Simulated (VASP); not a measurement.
Write the native input for VASP 6.6.1 that does the following.

```yaml
Task: single point
Functional: PBEsol
Potentials_or_basis: VASP PAW PBE potentials, release 64 (Bi_d, Ba_sv, Mn_pv)
Cutoff: 520 eV
k_mesh: 8 × 8 × 8
Occupations: fermi-dirac, width 0.05 eV
Spin: collinear spin, ferromagnetic start
Starting_moments: "[0.0, 0.0, 0.0, 4.0, 4.0] μB"
Dipole_correction: no
Further_INCAR_settings: ALGO = Fast; EDIFF = 1e-06; NBANDS = 45
```

The structure of BaMn2Bi2 lies in POSCAR:

```
BaMn2Bi2
1.0
   -2.2462852742      2.2462852742      7.2781801451
    2.2462852742     -2.2462852742      7.2781801451
    2.2462852742      2.2462852742     -7.2781801451
Bi Ba Mn
2 1 2
Direct
    0.6332120000      0.6332120000      0.0000000000
    0.3667880000      0.3667880000      0.0000000000
    0.0000000000      0.0000000000      0.0000000000
    0.7500000000      0.2500000000      0.5000000000
    0.2500000000      0.7500000000      0.5000000000
```

The input as run:

INCAR

```
SYSTEM = BaMn2Bi2
ALGO = Fast
EDIFF = 1E-6
ENCUT = 520
GGA = PS
ISIF = 2
ISMEAR = -1
ISPIN = 2
KPAR = 2
LASPH = .TRUE.
LCHARG = .FALSE.
LMAXMIX = 4
LORBIT = 11
LREAL = .FALSE.
LWAVE = .FALSE.
MAGMOM = 0 0 0 4 4
NBANDS = 45
NELM = 150
PREC = Accurate
SIGMA = 0.05
```

KPOINTS

```
k-points
0
G
  8 8 8
  0 0 0
```

Potentials or basis: VASP PAW PBE potentials, release 64 (Bi_d, Ba_sv, Mn_pv).

The run is started by

```sh
$ cat potpaw_PBE.64/Bi_d/POTCAR potpaw_PBE.64/Ba_sv/POTCAR potpaw_PBE.64/Mn_pv/POTCAR > POTCAR
$ mpirun -np 2 vasp_std > vasp.out
```

Results of the run:

```json
{"Pressure": "-2.0 GPa", "Largest force": "0.006 eV/Å", "Net moment": "8.28 μB per cell", "Site moments": "Bi -0.07; Ba +0.04; Mn +3.84 μB", "Valence electrons inside the program's atomic spheres": "Bi 12.98; Ba 7.88; Mn 11.42"}
```

Caveat: the PAW data sets were made with another functional, which shifts forces and pressure a little.

It took 21 min on 2 MPI ranks on Intel(R) Xeon(R) Platinum 8488C (Sapphire Rapids) (shared host), peak memory 1.1 GiB a rank.
